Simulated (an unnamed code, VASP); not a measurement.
**Ge: VASP beside the unnamed code**

```
CELL_PARAMETERS angstrom
1.48805 -2.59469 0.00000
1.48805 2.59469 0.00000
0.00000 0.00000 4.72760
ATOMIC_POSITIONS crystal
Ge 0.33345 0.66655 0.25000
Ge 0.66655 0.33345 0.75000
```

Alike in both runs: task relaxation of cell and atoms; functional BLYP; k mesh 10 × 10 × 6; occupations fermi-dirac, width 0.05 eV; no spin polarisation.

```csv
,VASP,unnamed code
version,VASP 6.6.1,unnamed code
potentials or method,"VASP PAW PBE potentials, release 64 (Ge_d)",unnamed-code PAW
plane-wave cutoff (eV),600,420
valence electrons in the cell,28,28
```

|  | VASP | unnamed code | unnamed code less VASP |
| --- | --- | --- | --- |
| gap on the k mesh at the Fermi level, each at its own relaxed structure (eV) | none | none | - |
| relaxed volume (Å³/atom) | 21.50 | 21.46 | -0.036 |
| relaxed cell length with the largest relative difference (Å) | 5.101 | 5.208 | +0.1067 |

VASP's potentials were made for PBE, not for BLYP. A gap of «none» marks a metal or a gap that the smearing closes.

Noted on VASP's run: the volume moved by over 15 %. Noted on the unnamed code's run: the volume moved by over 15 %; the plane-wave basis is chosen anew once the cell has moved, so the energies of steps on either side of that aren't comparable.

Cost of the runs:

- unnamed code: 35 s of wall time on 2 threads of an Arm Neoverse V2, started by `dft run input.yaml --threads 2 --pin off --max-ram 5632MiB --backend cpu --events-out ev --progress --plain --runs-dir out`.

Each run was timed once on a shared host, so it is rough. The unnamed code's time covers its whole relaxation, of 16 steps. The unnamed code was a development build. These times show the scale of the cost.
